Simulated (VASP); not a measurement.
# Si (I4_1/amd) in VASP: electric field gradients with PBE

Aim: the electric field gradients of Si with PBE.

Program: VASP 6.6.1. These are calculated values, not measurements. Logs are shortened: lines on timing, memory, paths and dates and some standing lists are left out, and cuts for length are marked.

### 1 The cell of the first run

It takes space group I4_1/amd (No. 141, tetragonal). The conventional cell has a = 3.955 Å, b = 3.955 Å, c = 5.431 Å, α = 90.00°, β = 90.00°, γ = 90.00°. Si (site symmetry -4m2) has 4 Si at 2.40 Å within 3.2 Å.

### 2 Electric field gradients, PBE

INCAR reads:

```
SYSTEM = Si
PREC     = Accurate       ! precision mode
ENCUT    = 520            ! plane-wave cutoff, eV
EDIFF    = 1E-8           ! SCF threshold, eV
ISMEAR   = -1             ! smearing method
SIGMA    = 0.08           ! smearing width, eV
LREAL    = .FALSE.        ! projectors in reciprocal space
LASPH    = .TRUE.         ! aspherical terms in the spheres
NELM     = 60             ! most SCF steps
ALGO     = Normal         ! electronic algorithm
ISIF     = 2              ! what is computed and relaxed
LWAVE    = .FALSE.        ! write WAVECAR
LCHARG   = .FALSE.        ! write CHGCAR
GGA      = PE             ! functional
LEFG     = .TRUE.       
ISYM     = 0            
NBANDS   = 11             ! bands
```

KPOINTS reads:

```
Automatic mesh
0
G
  11 11 11
  0 0 0
```

POSCAR reads:

```
Si
1.0
    0.0000000000      2.7969341000      2.7154700000
    2.7969341000      0.0000000000      2.7154700000
    2.7969341000      2.7969341000      0.0000000000
Si
2
Direct
    0.5000000000      0.5000000000      0.5000000000
    0.7500000000      0.7500000000      0.7500000000
```

Potentials or basis: VASP PAW PBE potentials, release 64 (Si).

The run is started by

```
$ cat potpaw_PBE.64/Si/POTCAR > POTCAR
$ mpirun -np 1 vasp_std > vasp.out
```

OUTCAR:

```text
SYSTEM = Si
   PREC = Accurate
   ENCUT = 520
   EDIFF = 1E-8
   ISMEAR = -1
   LREAL = .FALSE.
   LASPH = .TRUE.
   NELM = 60
   ISIF = 2
   GGA = PE
   ISYM = 0

 ion  position               nearest neighbor table
   1  0.500  0.500  0.500-   2 2.40   2 2.40   2 2.40   2 2.40
   2  0.750  0.750  0.750-   1 2.40   1 2.40   1 2.40   1 2.40

IMPORTANT INFORMATION: All symmetrisations will be switched off!
NOSYMM: (Re-)initialisation of all symmetry stuff for point group C_1.

----------------------------------------------------------------------------------------

                                     Primitive cell

  volume of cell :      42.4854

  direct lattice vectors                    reciprocal lattice vectors
     0.000000000  2.796934100  2.715470000    -0.178767172  0.178767172  0.184130187
     2.796934100  0.000000000  2.715470000     0.178767172 -0.178767172  0.184130187
     2.796934100  2.796934100  0.000000000     0.178767172  0.178767172 -0.184130187

  length of vectors
     3.898283940  3.898283940  3.955462137     0.312760819  0.312760819  0.312760819

  position of ions in fractional coordinates (direct lattice)
     0.500000000  0.500000000  0.500000000
     0.750000000  0.750000000  0.750000000

  ion indices of the primitive-cell ions
   primitive index   ion index
                 1           1
                 2           2

----------------------------------------------------------------------------------------

 KPOINTS: Automatic mesh

Automatic generation of k-mesh.
 Grid dimensions read from file:
 generate k-points for:   11   11   11

 Generating k-lattice:

  Cartesian coordinates                     Fractional coordinates (reciprocal lattice)
    -0.016251561  0.016251561  0.016739108     0.090909091 -0.000000000  0.000000000
     0.016251561 -0.016251561  0.016739108    -0.000000000  0.090909091  0.000000000
     0.016251561  0.016251561 -0.016739108     0.000000000  0.000000000  0.090909091

  Length of vectors
     0.028432802  0.028432802  0.028432802

  Shift w.r.t. Gamma in fractional coordinates (k-lattice)
     0.000000000  0.000000000  0.000000000

 Subroutine IBZKPT returns following result:
 ===========================================

 Found    666 irreducible k-points:

 Following reciprocal coordinates:
            Coordinates               Weight
  0.000000  0.000000  0.000000      1.000000
  0.090909 -0.000000  0.000000      2.000000
 -0.000000 -0.000000 -0.090909      2.000000
 -0.000000  0.090909  0.000000      2.000000
  0.090909  0.090909  0.090909      2.000000
  0.181818 -0.000000  0.000000      2.000000
[... 16 lines left out ...]
  0.181818  0.090909  0.000000      2.000000
  0.090909  0.090909 -0.090909      2.000000
 [... further k-points ...]
   k-points           NKPTS =    666   k-points in BZ     NKDIM =    666   number of bands    NBANDS=     11
   number of dos      NEDOS =    301   number of ions     NIONS =      2
   total plane-waves  NPLWV =  27000
   dimension x,y,z NGX =    30 NGY =   30 NGZ =   30
   dimension x,y,z NGXF=    60 NGYF=   60 NGZF=   60
   ions per type =               2
   NGX,Y,Z   is equivalent  to a cutoff of  12.79, 12.79, 12.61 a.u.
   NGXF,Y,Z  is equivalent  to a cutoff of  25.59, 25.59, 25.22 a.u.
 SYSTEM =  Si
   PREC   = accura    normal or accurate (medium, high low for compatibility)
   ISTART =      0    job   : 0-new  1-cont  2-samecut
   ICHARG =      2    charge: 1-file 2-atom 10-const
   ISPIN  =      1    spin polarized calculation?
   LNONCOLLINEAR =      F non collinear calculations
   LSORBIT =      F    spin-orbit coupling
   LASPH  =      T    aspherical Exc in radial PAW
   ENCUT  =  520.0 eV  38.22 Ry    6.18 a.u.   7.25  7.25  7.35*2*pi/ulx,y,z
   NELM   =     60;   NELMIN=  2; NELMDL= -5     # of ELM steps
   EDIFF  = 0.1E-07   stopping-criterion for ELM
   LREAL  =      F    real-space projection
   EDIFFG = 0.1E-06   stopping-criterion for IOM
   NSW    =      0    number of steps for IOM
   IBRION =     -1    ionic relax: 0-MD 1-quasi-New 2-CG
   NFREE  =      0    steps in history (QN), initial steepest desc. (CG)
   ISIF   =      2    stress and relaxation
   ISYM   =      0    0-nonsym 1-usesym 2-fastsym
   POTIM  = 0.5000    time-step for ionic-motion
   TEBEG  =    0.0;   TEEND  =   0.0 temperature during run
   PSTRESS=    0.0 pullay stress
   NELECT =       8.0000    total number of electrons
   NUPDOWN=      -1.0000    fix difference up-down
   EMIN   =  10.00;   EMAX   =-10.00  energy-range for DOS
   EFERMI =   0.00;   METHOD = LEGACY
   ISMEAR =    -1;   SIGMA  =   0.08  broadening in eV -4-tet -1-fermi 0-gaus
   EFERMI_NEDOS =   21; number of points for ismear=-14 and -15
   IALGO  =     38    algorithm
   IMIX   =      4    mixing-type and parameters
     AMIX     =   0.40;   BMIX     =  1.00
     AMIX_MAG =   1.60;   BMIX_MAG =  1.00
  volume/ion in A,a.u.               =      21.24       143.35
  Fermi-wavevector in a.u.,A,eV,Ry     =   0.938336  1.773198 11.979580  0.880474
  Thomas-Fermi vector in A             =   2.065537
   LORBIT       =      0    0 simple, 1 ext, 2 COOP (PROOUT), +10 PAW based schemes
   GGA     = PE    functional components
   LHFCALC =     F    Hartree Fock is set to
   AEXX    =    0.0000 exact exchange contribution
   IVDW    =     0    specifies the selected vdW correction
   LEPSILON=     F    determine dielectric tensor
   LRPA    =     F    only Hartree local field effects (RPA)
 non-spin polarized calculation
  energy-cutoff  :      520.00
  volume of cell :       42.49
 maximum number of plane-waves:      1170
 NGX is ok and might be reduce to    30

 number of electron       8.0000000 magnetization

 Free energy of the ion-electron system (eV)
  ---------------------------------------------------
  ext. energy  EPLUGINS =         0.00000000
  ---------------------------------------------------
  free energy    TOTEN  =       -10.82636171 eV

  energy without entropy =      -10.82605425  energy(sigma->0) =      -10.82620798

 E-fermi :   5.5511     XC(G=0):  -9.1798

 val. band max:        5.3744565535   @ k =   0.0000   0.0000   0.0000
 cond. band min:       5.7852912087   @ k =   0.4545   0.4545   0.0000
 fundamental gap:      0.4108346552
 Fermi energy:         5.5510710247

 k-point     1 :       0.0000    0.0000    0.0000
  band No.  band energies     occupation
      1      -6.3168      2.00000
      2       5.1786      1.98117
      3       5.1786      1.98117
      4       5.3745      1.80187
      5       7.7117      0.00000
      6       7.8240      0.00000
      7       7.8240      0.00000
      8       7.9367      0.00000
      9      12.6786      0.00000
     10      12.9740      0.00000
     11      13.1754      0.00000

 k-point     2 :       0.0909   -0.0000    0.0000
  band No.  band energies     occupation
      1      -6.2140      2.00000
      2       4.2496      2.00000
      3       5.0149      1.99755
      4       5.1639      1.98430
      5       7.6623      0.00000
      6       7.9935      0.00000
      7       8.0524      0.00000
      8       8.8724      0.00000
      9      12.4177      0.00000
     10      12.8492      0.00000
     11      13.4074      0.00000

 k-point     3 :      -0.0000   -0.0000   -0.0909
  band No.  band energies     occupation
      1      -6.2140      2.00000
      2       4.2496      2.00000
      3       5.0149      1.99755
      4       5.1639      1.98430
      5       7.6623      0.00000
      6       7.9935      0.00000
      7       8.0524      0.00000
      8       8.8724      0.00000
      9      12.4177      0.00000
     10      12.8492      0.00000
     11      13.4074      0.00000

 k-point     4 :      -0.0000    0.0909    0.0000
  band No.  band energies     occupation
      1      -6.2140      2.00000
      2       4.2496      2.00000
      3       5.0149      1.99755
      4       5.1639      1.98430
      5       7.6623      0.00000
      6       7.9935      0.00000
      7       8.0524      0.00000
      8       8.8724      0.00000
      9      12.4177      0.00000
     10      12.8492      0.00000
     11      13.4074      0.00000

 k-point     5 :       0.0909    0.0909    0.0909
  band No.  band energies     occupation
      1      -6.2140      2.00000
      2       4.2496      2.00000
      3       5.0149      1.99755
      4       5.1639      1.98430
      5       7.6623      0.00000
      6       7.9935      0.00000
      7       8.0524      0.00000
      8       8.8724      0.00000
      9      12.4177      0.00000
     10      12.8492      0.00000
     11      13.4074      0.00000
[... 211 lines left out ...]
 k-point    21 :       0.4545    0.4545    0.4545
  band No.  band energies     occupation
      1      -4.2323      2.00000
      2      -1.3041      2.00000
      3       3.9852      2.00000
      4       4.2414      2.00000
      5       6.5673      0.00001
      6       8.5180      0.00000
      7       8.7499      0.00000
      8      12.9220      0.00000
      9      14.8372      0.00000
     10      15.1457      0.00000
     11      15.7304      0.00000

 k-point    22 :       0.0909    0.0909    0.0000
  band No.  band energies     occupation
      1      -6.1748      2.00000
      2       4.4997      2.00000
      3       4.7119      1.99994
      4       4.7119      1.99994
      5       7.3862      0.00000
      6       8.4517      0.00000
      7       8.4517      0.00000
      8       8.7426      0.00000
      9      12.4106      0.00000
     10      12.8383      0.00000
     11      13.5869      0.00000

 k-point    23 :       0.1818    0.0909    0.0000
  band No.  band energies     occupation
      1      -5.9323      2.00000
      2       3.1069      2.00000
      3       4.3242      2.00000
      4       4.5883      1.99999
      5       7.3827      0.00000
      6       8.3731      0.00000
      7       9.0019      0.00000
      8       9.9180      0.00000
      9      12.0561      0.00000
     10      12.8519      0.00000
     11      14.3767      0.00000

 k-point    24 :       0.0909    0.0909   -0.0909
  band No.  band energies     occupation
      1      -5.9323      2.00000
      2       3.1069      2.00000
      3       4.3242      2.00000
      4       4.5883      1.99999
      5       7.3827      0.00000
      6       8.3731      0.00000
      7       9.0019      0.00000
      8       9.9180      0.00000
      9      12.0561      0.00000
     10      12.8519      0.00000
     11      14.3767      0.00000

 [... further k-points ...]

------------------------ aborting loop because EDIFF is reached ----------------------------------------

  FORCE on cell =-STRESS in cart. coord.  units (eV):
  Direction    XX          YY          ZZ          XY          YZ          ZX
  --------------------------------------------------------------------------------------
  -------------------------------------------------------------------------------------
  Total       -1.0756469     -1.0756469     -0.3648175      0.0000000      0.0000001      0.0000001
  in kB      -40.5640066    -40.5640067    -13.7577313      0.0000010      0.0000052      0.0000051
  external PRESSURE =     -31.6285815 kB  Pullay stress =       0.0000000 kB

 VOLUME and BASIS-vectors are now :
 -----------------------------------------------------------------------------
  energy-cutoff  :      520.00
  volume of cell :       42.49
      direct lattice vectors                 reciprocal lattice vectors
     0.000000000  2.796934100  2.715470000    -0.178767172  0.178767172  0.184130187
     2.796934100  0.000000000  2.715470000     0.178767172 -0.178767172  0.184130187
     2.796934100  2.796934100  0.000000000     0.178767172  0.178767172 -0.184130187

 POSITION                                       TOTAL-FORCE (eV/Angst)
 -----------------------------------------------------------------------------------
      2.79693      2.79693      2.71547         0.000000      0.000000      0.000000
      4.19540      4.19540      4.07320        -0.000000     -0.000000     -0.000000
 -----------------------------------------------------------------------------------
    total drift:                                0.000000      0.000000      0.000000

  FREE ENERGIE OF THE ION-ELECTRON SYSTEM (eV)
  ---------------------------------------------------
  free  energy   TOTEN  =       -10.8263617135 eV

  energy  without entropy=      -10.8260542523  energy(sigma->0) =      -10.82620798

 Electric field gradients (V/A^2)
---------------------------------------------------------------------
 ion       V_xx      V_yy      V_zz      V_xy      V_xz      V_yz
---------------------------------------------------------------------
   1      -0.196    -0.196     0.391    -0.000     0.000     0.000
   2      -0.196    -0.196     0.391    -0.000     0.000     0.000
---------------------------------------------------------------------

 Electric field gradients after diagonalization (V/A^2)
 (convention: |V_zz| > |V_xx| > |V_yy|)
----------------------------------------------------------------------
 ion       V_xx      V_yy      V_zz     asymmetry (V_yy - V_xx)/ V_zz
----------------------------------------------------------------------
   1      -0.196    -0.196     0.391       0.000
   2      -0.196    -0.196     0.391       0.000
----------------------------------------------------------------------

           NMR quadrupolar parameters

 Cq : quadrupolar parameter    Cq=e*Q*V_zz/h
 eta: asymmetry parameters     (V_yy - V_xx)/ V_zz
 Q  : nuclear electric quadrupole moment in mb (millibarn)
----------------------------------------------------------------------
 ion       Cq(MHz)       eta       Q (mb)
----------------------------------------------------------------------
   1       0.001       0.000       1.000
   2       0.001       0.000       1.000
----------------------------------------------------------------------
```

Wall time 6 min (1 thread of Intel Xeon Platinum 8259CL at 2.50GHz (Skylake/Cascade Lake), shared host); peak memory 0.35 GiB.

What came out:

```yaml
Free_energy: -10.8264 eV
Pressure: -3.2 GPa
Band_gap_on_the_k_mesh: 0.41 eV (least direct gap 2.33 eV)
Largest_electric_field_gradient_by_atom: Si +0.4 V/Å²
```

Stress tensor (GPa, compression positive):
```
-4.06  0.00  0.00
 0.00 -4.06  0.00
 0.00  0.00 -1.38
```

Electric field gradients, principal values (V/Å²):
```csv
atom,least,middle,greatest (by size)
1 Si,-0.196,-0.196,0.391
2 Si,-0.196,-0.196,0.391
```

Caveat: the cell stands under tension; without QUAD_EFG the Cq values of the log hold for a quadrupole moment of 1 mb, not for the nuclei. A k mesh can miss the band edges.
